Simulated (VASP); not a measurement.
Runs of VASP 6.6.1 on BaTe. The structure is cubic, space group Fm-3m (No. 225). The conventional cell has a = 7.065 Å, b = 7.065 Å, c = 7.065 Å, α = 90.00°, β = 90.00°, γ = 90.00°. Within 4.6 Å of Ba (site symmetry m-3m) lie 6 Te at 3.53 Å. Within 4.6 Å of Te (site symmetry m-3m) lie 6 Ba at 3.53 Å. 

```csv
level,spin,k mesh,grid for exact exchange (PRECFOCK),share of exact exchange,screening parameter,gap on the mesh (eV),pressure (GPa)
HSE06,off,4 × 4 × 4,Normal,0.25,0.2079 1/Å,2.30,0.0
r2SCAN,off,6 × 6 × 6,-,-,-,1.93,0.3
PBE,off,6 × 6 × 6,-,-,-,(a),0.3
PBE,"non-collinear, zero start, SOC",4 × 4 × 4,-,-,-,-,(b)
```

Alike in all rows: task single point; potentials or basis VASP PAW PBE potentials, release 64 (Ba_sv, Te); cell as given; cutoff (eV) 520; smearing gaussian 0.01 eV.

Estimate the missing entries.

(a) 1.58; (b) 0.4.

Caveats: some runs use coarse meshes; spin-orbit coupling is left out, which moves the levels of the heavy elements (at least some runs); the PAW data sets were made with another functional, which shifts forces and pressure a little (at least some runs).

A k mesh can miss the band edges, and rows without SOC leave out spin-orbit coupling on Ba, Te.

Wall times with 2 atoms in the input: PBE single point, 31 s; PBE single point with spin-orbit coupling, 1.7 min; r2SCAN single point, 1.9 min; HSE06 single point, 16 min. They ran on one MPI rank of Intel Xeon Platinum 8259CL (Skylake/Cascade Lake). The times give a sense of scale, and aren't a controlled comparison. The hosts were shared, so the times are rough.
